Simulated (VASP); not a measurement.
# O2 in VASP: single point with PBEsol

Aim: the single point of O2 with PBEsol.

All numbers are computed with VASP 6.6.1; they aren't measurements. Logs are shortened: lines on timing, memory, paths and dates and some standing lists are left out, and cuts for length are marked.

## (1) The cell of the first run

The cell holds a molecule in a box, 2 atoms: a = 9.000 Å, b = 9.500 Å, c = 10.000 Å, α = 90.00°, β = 90.00°, γ = 90.00°.

## (2) Single point, PBEsol, collinear spin, ferromagnetic start

INCAR reads:

```
PREC = Accurate
ENCUT = 520
EDIFF = 1E-6
ISMEAR = -1
SIGMA = 0.05
LREAL = False
LASPH = True
NELM = 200
ALGO = Normal
ISIF = 2
LWAVE = False
LCHARG = False
ISPIN = 2
MAGMOM = 1 1
LORBIT = 11
GGA = PS
NBANDS = 17
GGA_COMPAT = False
NELMDL = -8
```

KPOINTS reads:

```
Automatic mesh
0
Gamma
  1 1 1
```

POSCAR reads:

```
O
1.0
    9.0000000000      0.0000000000      0.0000000000
    0.0000000000      9.5000000000      0.0000000000
    0.0000000000      0.0000000000     10.0000000000
O
2
Direct
    0.5000000000      0.5000000000      0.4394976001
    0.5000000000      0.5000000000      0.5605023999
```

Potentials or basis: VASP PAW PBE potentials, release 64 (O).

Run with:

```sh
$ cat potpaw_PBE.64/O/POTCAR > POTCAR
$ mpirun -np 1 vasp_gam > vasp.out
```

OUTCAR:

```text
PREC = Accurate
   ENCUT = 520
   EDIFF = 1E-6
   ISMEAR = -1
   LREAL = False
   LASPH = True
   NELM = 200
   ISIF = 2
   ISPIN = 2
   LORBIT = 11
   GGA = PS
   NELMDL = -8

 ion  position               nearest neighbor table
   1  0.500  0.500  0.439-   2 1.21
   2  0.500  0.500  0.561-   1 1.21

  LATTYP: Found a simple orthorhombic cell.
 ALAT       =     9.0000000000
 B/A-ratio  =     1.0555555556
 C/A-ratio  =     1.1111111111

  Lattice vectors:

 A1 = (   9.0000000000,   0.0000000000,   0.0000000000)
 A2 = (   0.0000000000,   9.5000000000,   0.0000000000)
 A3 = (   0.0000000000,   0.0000000000,  10.0000000000)

Analysis of symmetry for initial positions (statically):
=====================================================================
 Subroutine PRICEL returns:
 Original cell was already a primitive cell.

 Routine SETGRP: Setting up the symmetry group for a
 simple orthorhombic supercell.

 Subroutine GETGRP returns: Found  8 space group operations
 (whereof  8 operations were pure point group operations)
 out of a pool of  8 trial point group operations.

The static configuration has the point symmetry D_2h.

Analysis of symmetry for dynamics (positions and initial velocities):
=====================================================================
 Subroutine PRICEL returns:
 Original cell was already a primitive cell.

 Routine SETGRP: Setting up the symmetry group for a
 simple orthorhombic supercell.

 Subroutine GETGRP returns: Found  8 space group operations
 (whereof  8 operations were pure point group operations)
 out of a pool of  8 trial point group operations.

The dynamic configuration has the point symmetry D_2h.

Analysis of structural, dynamic, and magnetic symmetry:
=====================================================================
 Subroutine PRICEL returns:
 Original cell was already a primitive cell.

 Routine SETGRP: Setting up the symmetry group for a
 simple orthorhombic supercell.

 Subroutine GETGRP returns: Found  8 space group operations
 (whereof  8 operations were pure point group operations)
 out of a pool of  8 trial point group operations.

The overall configuration has the point symmetry D_2h.

 Subroutine INISYM returns: Found  8 space group operations
 (whereof  8 operations are pure point group operations),
 and found     1 'primitive' translations

----------------------------------------------------------------------------------------

                                     Primitive cell

  volume of cell :     855.0000

  direct lattice vectors                    reciprocal lattice vectors
     9.000000000  0.000000000  0.000000000     0.111111111  0.000000000  0.000000000
     0.000000000  9.500000000  0.000000000     0.000000000  0.105263158  0.000000000
     0.000000000  0.000000000 10.000000000     0.000000000  0.000000000  0.100000000

  length of vectors
     9.000000000  9.500000000 10.000000000     0.111111111  0.105263158  0.100000000

  position of ions in fractional coordinates (direct lattice)
     0.500000000  0.500000000  0.439497600
     0.500000000  0.500000000  0.560502400

  ion indices of the primitive-cell ions
   primitive index   ion index
                 1           1
                 2           2

----------------------------------------------------------------------------------------

 KPOINTS: Automatic mesh

Automatic generation of k-mesh.
 Grid dimensions read from file:
 generate k-points for:    1    1    1

 Generating k-lattice:

  Cartesian coordinates                     Fractional coordinates (reciprocal lattice)
     0.111111111  0.000000000  0.000000000     1.000000000  0.000000000  0.000000000
     0.000000000  0.105263158  0.000000000     0.000000000  1.000000000  0.000000000
     0.000000000  0.000000000  0.100000000     0.000000000  0.000000000  1.000000000

  Length of vectors
     0.111111111  0.105263158  0.100000000

  Shift w.r.t. Gamma in fractional coordinates (k-lattice)
     0.000000000  0.000000000  0.000000000

 Subroutine IBZKPT returns following result:
 ===========================================

 Found      1 irreducible k-points:

 Following reciprocal coordinates:
            Coordinates               Weight
  0.000000  0.000000  0.000000      1.000000
   k-points           NKPTS =      1   k-points in BZ     NKDIM =      1   number of bands    NBANDS=     17
   number of dos      NEDOS =    301   number of ions     NIONS =      2
   total plane-waves  NPLWV = 403200
   dimension x,y,z NGX =    70 NGY =   72 NGZ =   80
   dimension x,y,z NGXF=   140 NGYF=  144 NGZF=  160
   ions per type =               2
   NGX,Y,Z   is equivalent  to a cutoff of  12.93, 12.60, 13.30 a.u.
   NGXF,Y,Z  is equivalent  to a cutoff of  25.86, 25.20, 26.60 a.u.
 SYSTEM =  unknown system
   PREC   = accura    normal or accurate (medium, high low for compatibility)
   ISTART =      0    job   : 0-new  1-cont  2-samecut
   ICHARG =      2    charge: 1-file 2-atom 10-const
   ISPIN  =      2    spin polarized calculation?
   LNONCOLLINEAR =      F non collinear calculations
   LSORBIT =      F    spin-orbit coupling
   LASPH  =      T    aspherical Exc in radial PAW
   ENCUT  =  520.0 eV  38.22 Ry    6.18 a.u.  16.73 17.66 18.59*2*pi/ulx,y,z
   NELM   =    200;   NELMIN=  2; NELMDL= -8     # of ELM steps
   EDIFF  = 0.1E-05   stopping-criterion for ELM
   LREAL  =      F    real-space projection
   EDIFFG = 0.1E-04   stopping-criterion for IOM
   NSW    =      0    number of steps for IOM
   IBRION =     -1    ionic relax: 0-MD 1-quasi-New 2-CG
   NFREE  =      0    steps in history (QN), initial steepest desc. (CG)
   ISIF   =      2    stress and relaxation
   ISYM   =      2    0-nonsym 1-usesym 2-fastsym
   POTIM  = 0.5000    time-step for ionic-motion
   TEBEG  =    0.0;   TEEND  =   0.0 temperature during run
   PSTRESS=    0.0 pullay stress
   NELECT =      12.0000    total number of electrons
   NUPDOWN=      -1.0000    fix difference up-down
   EMIN   =  10.00;   EMAX   =-10.00  energy-range for DOS
   EFERMI =   0.00;   METHOD = LEGACY
   ISMEAR =    -1;   SIGMA  =   0.05  broadening in eV -4-tet -1-fermi 0-gaus
   EFERMI_NEDOS =   21; number of points for ismear=-14 and -15
   IALGO  =     38    algorithm
   IMIX   =      4    mixing-type and parameters
     AMIX     =   0.40;   BMIX     =  1.00
     AMIX_MAG =   1.60;   BMIX_MAG =  1.00
  volume/ion in A,a.u.               =     427.50      2884.91
  Fermi-wavevector in a.u.,A,eV,Ry     =   0.394893  0.746240  2.121703  0.155941
  Thomas-Fermi vector in A             =   1.339966
   LORBIT       =     11    0 simple, 1 ext, 2 COOP (PROOUT), +10 PAW based schemes
   GGA     = PS    functional components
   LHFCALC =     F    Hartree Fock is set to
   AEXX    =    0.0000 exact exchange contribution
   IVDW    =     0    specifies the selected vdW correction
   LEPSILON=     F    determine dielectric tensor
   LRPA    =     F    only Hartree local field effects (RPA)
 spin polarized calculation
  energy-cutoff  :      520.00
  volume of cell :      855.00
 maximum number of plane-waves:     11510
 NGX is ok and might be reduce to    70
   NGX = 33   NGY = 35   NGZ = 37

 number of electron      12.0000002 magnetization       2.0000001

 Free energy of the ion-electron system (eV)
  ---------------------------------------------------
  ext. energy  EPLUGINS =         0.00000000
  ---------------------------------------------------
  free energy    TOTEN  =       -10.26618528 eV

  energy without entropy =      -10.26618528  energy(sigma->0) =      -10.26618528

 E-fermi :  -5.4914     XC(G=0):  -0.6176

 val. band max:       -6.6243013679   @ k =   0.0000   0.0000   0.0000
 cond. band min:      -4.3609127534   @ k =   0.0000   0.0000   0.0000
 fundamental gap:      2.2633886145
 Fermi energy:        -5.4913684029

 spin component 1

 k-point     1 :       0.0000    0.0000    0.0000
  band No.  band energies     occupation
      1     -32.8627      1.00000
      2     -20.2085      1.00000
      3     -13.3760      1.00000
      4     -13.3760      1.00000
      5     -13.3618      1.00000
      6      -6.6243      1.00000
      7      -6.6243      1.00000
      8      -0.2649      0.00000
      9       0.9551      0.00000
     10       1.2880      0.00000
     11       1.2923      0.00000
     12       1.4501      0.00000
     13       1.5514      0.00000
     14       1.7335      0.00000
     15       2.5129      0.00000
     16       2.8081      0.00000
     17       2.8987      0.00000
 Fermi energy:        -5.4913684029

 spin component 2

 k-point     1 :       0.0000    0.0000    0.0000
  band No.  band energies     occupation
      1     -31.6147      1.00000
      2     -18.4281      1.00000
      3     -12.3311      1.00000
      4     -11.5390      1.00000
      5     -11.5390      1.00000
      6      -4.3609      0.00000
      7      -4.3609      0.00000
      8      -0.1570      0.00000
      9       1.1741      0.00000
     10       1.3490      0.00000
     11       1.4178      0.00000
     12       1.5897      0.00000
     13       1.6130      0.00000
     14       1.8035      0.00000
     15       2.7435      0.00000
     16       2.9747      0.00000
     17       2.9844      0.00000

------------------------ aborting loop because EDIFF is reached ----------------------------------------

  FORCE on cell =-STRESS in cart. coord.  units (eV):
  Direction    XX          YY          ZZ          XY          YZ          ZX
  --------------------------------------------------------------------------------------
  -------------------------------------------------------------------------------------
  Total       -0.0729252     -0.0726846      1.5870490      0.0000000      0.0000000      0.0000000
  in kB       -0.1366540     -0.1362030      2.9739578      0.0000000      0.0000000      0.0000000
  external PRESSURE =       0.9003669 kB  Pullay stress =       0.0000000 kB

 VOLUME and BASIS-vectors are now :
 -----------------------------------------------------------------------------
  energy-cutoff  :      520.00
  volume of cell :      855.00
      direct lattice vectors                 reciprocal lattice vectors
     9.000000000  0.000000000  0.000000000     0.111111111  0.000000000  0.000000000
     0.000000000  9.500000000  0.000000000     0.000000000  0.105263158  0.000000000
     0.000000000  0.000000000 10.000000000     0.000000000  0.000000000  0.100000000

 POSITION                                       TOTAL-FORCE (eV/Angst)
 -----------------------------------------------------------------------------------
      4.50000      4.75000      4.39498         0.000000      0.000000     -1.378207
      4.50000      4.75000      5.60502         0.000000      0.000000      1.378207
 -----------------------------------------------------------------------------------
    total drift:                                0.000000      0.000000      0.000000

  FREE ENERGIE OF THE ION-ELECTRON SYSTEM (eV)
  ---------------------------------------------------
  free  energy   TOTEN  =       -10.2661852758 eV

  energy  without entropy=      -10.2661852751  energy(sigma->0) =      -10.26618528

 total charge

# of ion       s       p       d       tot
------------------------------------------
    1        1.609   3.308   0.000   4.917
    2        1.609   3.308   0.000   4.917
--------------------------------------------------
tot          3.218   6.615   0.000   9.833

 magnetization (x)

# of ion       s       p       d       tot
------------------------------------------
    1        0.009   0.797   0.000   0.806
    2        0.009   0.797   0.000   0.806
--------------------------------------------------
tot          0.018   1.594   0.000   1.612
```

It took 1.8 min on 1 thread of AMD EPYC 7R43 (Zen 3), shared host; peak memory 1 GiB.

What came out:

| Property | Result |
| --- | --- |
| Free energy | -10.2662 eV |
| Largest force | 1.378 eV/Å |
| Gap between the frontier levels | 2.26 eV |
| Net moment | 2.00 μB per cell |
| Site moments | O +0.81 μB |
| Valence electrons inside the program's atomic spheres | O 4.92 |

Forces on the atoms (eV/Å):
```
O    0.000  0.000 -1.378
O    0.000  0.000  1.378
```

Caveat: the standard files for N, O and F lose accuracy on very short bonds; the PAW data sets were made with another functional, which shifts forces and pressure a little.
